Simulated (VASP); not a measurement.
Crystal: BaGaSiCl.

```xyz
4
Lattice="4.8245 0.0000 0.0000 0.0000 4.8245 0.0000 0.0000 0.0000 4.8754" Properties=species:S:1:pos:R:3 pbc="T T T"
Ba    2.4123    2.4123    2.4377
Ga    0.0000    0.0000    0.0000
Si    0.0000    0.0000    2.4377
Cl    2.4123    2.4123    0.0000
```

The cell was generated, and may not be a known phase.

```yaml
Program: VASP 6.6.1
Task: relaxation of cell and atoms
Functional: PBE
Potentials_or_basis: VASP PAW PBE potentials, release 64 (Ba_sv, Ga_d, Si, Cl)
Cutoff: 500 eV
k_mesh: 3 × 3 × 3
Occupations: gaussian, width 0.15 eV
Spin: no spin polarisation
```

At the start: pressure 16.1 GPa; volume 28.37 Å³/atom.

Problem. How do energy, volume and symmetry change on relaxing?

Solution. Over 5 steps the energy falls by 468.7 meV/atom and the volume is 33.18 Å³/atom (+17.0 %); space group P4/mmm (No. 123, to 0.1 Å) before and after.

The path:
```
step  energy change (eV)  largest force (eV/Å)  pressure (GPa)  volume (Å³)
   1              0.0000                0.0000           16.12       113.48
   2             -0.9800                0.0000           -3.52       161.77
   3             -1.8674                0.0000           -0.37       134.47
   4             -1.8727                0.0000           -0.10       133.67
   5             -1.8749                0.0000            0.23       132.72
```

Final structure:
```xyz
4
Lattice="4.8552 0.0000 0.0000 0.0000 4.8552 0.0000 0.0000 0.0000 5.6301" Properties=species:S:1:pos:R:3 pbc="T T T"
Ba    2.4276    2.4276    2.8151
Ga    0.0000    0.0000    0.0000
Si    0.0000    0.0000    2.8151
Cl    2.4276    2.4276    0.0000
```

Caveat: the k points lie up to 0.43 Å⁻¹ apart in the final cell, too coarse for converged energies and pressures of a metal; the volume moved by over 15 % at a fixed basis, so the end points are rough.

Timing: the PBE cell relaxation behind this (4 atoms in its input) took 63 s of wall time on one MPI rank of Intel Xeon 8481C. Command: `mpirun -np 1 vasp_std > vasp.out`. The host was shared, so the time is rough.
